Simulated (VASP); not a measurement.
ZrO2, 3 atoms in the cell. It takes space group Fm-3m (No. 225, cubic). The conventional cell has a = 5.089 Å, b = 5.089 Å, c = 5.089 Å, α = 90.00°, β = 90.00°, γ = 90.00°. Within 2.9 Å of Zr (site symmetry m-3m) lie 8 O at 2.20 Å. Within 2.9 Å of O (site symmetry -43m) lie 4 Zr at 2.20 Å and 6 O at 2.54 Å. 

* Program: VASP 6.6.1
* Task: single point
* Functional: PBE0
* Potentials or basis: VASP PAW PBE potentials, release 64 (Zr_sv, O)
* Cutoff: 520 eV
* k mesh: 6 × 6 × 6
* Occupations: gaussian, width 0.01 eV
* Spin: no spin polarisation
* Dipole correction: no
* Grid for exact exchange (PRECFOCK): Normal
* Further INCAR settings: ALGO = Normal; EDIFF = 1e-06; NBANDS = 19
* Share of exact exchange: 0.25

Potentials or basis: VASP PAW PBE potentials, release 64 (Zr_sv, O).

Run with:

```bash
$ cat potpaw_PBE.64/Zr_sv/POTCAR potpaw_PBE.64/O/POTCAR > POTCAR
$ cp INCAR.step1 INCAR
$ mpirun -np 1 vasp_std > vasp.out
$ cp INCAR.step2 INCAR
$ mpirun -np 1 vasp_std > vasp.out
```

Hardware: 1 thread of Oxide Virtual Turin-like Processor, on a shared host.

Task: Estimate the wall time of this run.

Result: Run time: 92 min on 1 thread of Oxide Virtual Turin-like Processor, with other jobs on the host, peak memory 0.16 GiB. Counts: k points 16.
